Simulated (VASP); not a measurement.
Crystal: AlN.

```
Al N
1.0
     3.12859    0.00000    0.00000
    -1.56429    2.70944    0.00000
     0.00000    0.00000    5.01696
Al N
2 2
Direct
  0.66667 0.33333 0.49929
  0.33333 0.66667 0.99929
  0.66667 0.33333 0.88071
  0.33333 0.66667 0.38071
```

| Item | Value |
| --- | --- |
| Program | VASP 6.6.1 |
| Task | relaxation of cell and atoms |
| Functional | PBE |
| Dispersion | D3(BJ) |
| Potentials or basis | VASP PAW PBE potentials, release 64 (Al, N) |
| Cutoff | 600 eV |
| k mesh | 9 × 9 × 6 |
| Occupations | gaussian, width 0.02 eV |
| Spin | no spin polarisation |

At the start: pressure -4.2 GPa; volume 10.63 Å³/atom.

How do energy, volume and symmetry change on relaxing?

Over 7 steps the energy falls by 3.1 meV/atom and the volume is 10.40 Å³/atom (-2.2 %); space group P6_3mc (No. 186, to 0.1 Å) before and after.

The path:
```csv
step,energy change (eV),largest force (eV/Å),pressure (GPa),volume (Å³)
1,0.0000,0.0025,-4.24,42.53
2,-0.0027,0.0139,4.03,40.82
3,-0.0125,0.0087,0.00,41.61
4,-0.0125,0.0088,0.08,41.59
5,-0.0125,0.0095,-0.07,41.62
6,-0.0125,0.0096,-0.09,41.62
7,-0.0125,0.0004,0.00,41.60
```

Final structure:
```yaml
crystal:
  lattice:
    - [3.10719, 0.00000, 0.00000]
    - [-1.55360, 2.69091, 0.00000]
    - [0.00000, 0.00000, 4.97577]
  atoms:
    - { symbol: Al, position: [0.66667, 0.33333, 0.49907] }
    - { symbol: Al, position: [0.33333, 0.66667, 0.99907] }
    - { symbol: N, position: [0.66667, 0.33333, 0.88093] }
    - { symbol: N, position: [0.33333, 0.66667, 0.38093] }
```

Time and hardware: the PBE+D3(BJ) cell relaxation behind this (4 atoms in its input) took 89 s on one MPI rank of Intel Xeon 8481C. Launch command: `mpirun -np 1 vasp_std > vasp.out`. The host was shared, so the time is rough.
